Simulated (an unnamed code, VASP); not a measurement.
## Se in VASP and in the unnamed code

INCAR

```
SYSTEM = Se
PREC = Accurate
ENCUT = 520
EDIFF = 1E-6
ISMEAR = -1
SIGMA = 0.03
LREAL = .FALSE.
LASPH = .TRUE.
NELM = 80
ALGO = Normal
ISIF = 2
LWAVE = .FALSE.
LCHARG = .FALSE.
NBANDS = 16
```

The input KPOINTS:

```
regular mesh
0
G
  8 8 6
  0 0 0
```

The input POSCAR:

```
Se
1.0
    4.3840127015      0.0000000000      0.0000000000
   -2.1920063507      3.7966663700      0.0000000000
    0.0000000000      0.0000000000      4.9822287698
Se
3
Direct
    0.2170000000      0.0000000000      0.1666666667
    0.0000000000      0.2170000000      0.8333333333
    0.7830000000      0.7830000000      0.5000000000
```

Input for the unnamed code:

```yaml
crystal:
  lattice:
    - [4.3840127015, 0.0, 0.0]
    - [-2.1920063507, 3.79666637, 0.0]
    - [0.0, 0.0, 4.9822287698]
  atoms:
    - { symbol: Se, position: [0.217, 0.0, 0.1666666667] }
    - { symbol: Se, position: [0.0, 0.217, 0.8333333333] }
    - { symbol: Se, position: [0.783, 0.783, 0.5] }
kpoints:
  mp_grid: { grid: [8, 8, 6] }
  band_path:
    path:
      - [0.0, 0.0, 0.0]
      - [0.5, 0.0, 0.0]
      - [0.3333333333, 0.3333333333, 0.0]
      - [0.0, 0.0, 0.0]
      - [0.0, 0.0, 0.5]
      - [0.5, 0.0, 0.5]
      - [0.3333333333, 0.3333333333, 0.5]
      - [0.0, 0.0, 0.5]
      - [0.5, 0.0, 0.5]
    npoints: 5
scf:
  occupations: { method: fermi_dirac, width: 0.03 }
hamiltonian:
  xc: lda
  pseudopotentials: { kind: all_electron, lapw: { basis_error: 0.0005 } }
output:
  forces: true
  stress: true
  eigenvalues: true
```

Change from the starting cell: volume scaled by 1.02.

Alike in both runs: task single point; functional LDA; k mesh 8 × 8 × 6; occupations fermi-dirac, width 0.03 eV; no spin polarisation.

|  | VASP | unnamed code |
| --- | --- | --- |
| version | VASP 6.6.1 | unnamed code |
| potentials or method | VASP PAW LDA potentials, release 64 (Se), cutoff 520 eV | all-electron LAPW, scalar-relativistic |

The unnamed code gave:

```
pressure (GPa)                                                : 0.2
traceless stress, the component that is largest in VASP (GPa) : 0.88
rms of the force components (eV/Å)                            : 0.393
```

What did VASP give for the same quantities?

Pressure (GPa): 0.4; traceless stress, the component that is largest in VASP (GPa): 1.00; rms of the force components (eV/Å): 0.428.

LDA's correlation is that of Perdew and Zunger in VASP and of Perdew and Wang (1992) in the unnamed code. Atom by atom the forces differ by 0.035 eV/Å (rms over components). The unnamed code ran all-electron here, and VASP with PAW potentials.

Cost of the runs:

|  | VASP | unnamed code |
| --- | --- | --- |
| wall time | not given | 121 s |
| run on | 1 core | 1 thread |
| processor | Intel Xeon 8481C | Arm Neoverse V2 |
| launch command | `mpirun -np 1 vasp_std > vasp.out` | `dft run input.yaml --threads 1 --pin off --max-ram 6144MiB --backend cpu --events-out ev --progress --plain --runs-dir out` |

Each run was timed once on a shared host, so it is rough. A run may also have computed things that aren't shown. The unnamed code was a development build.
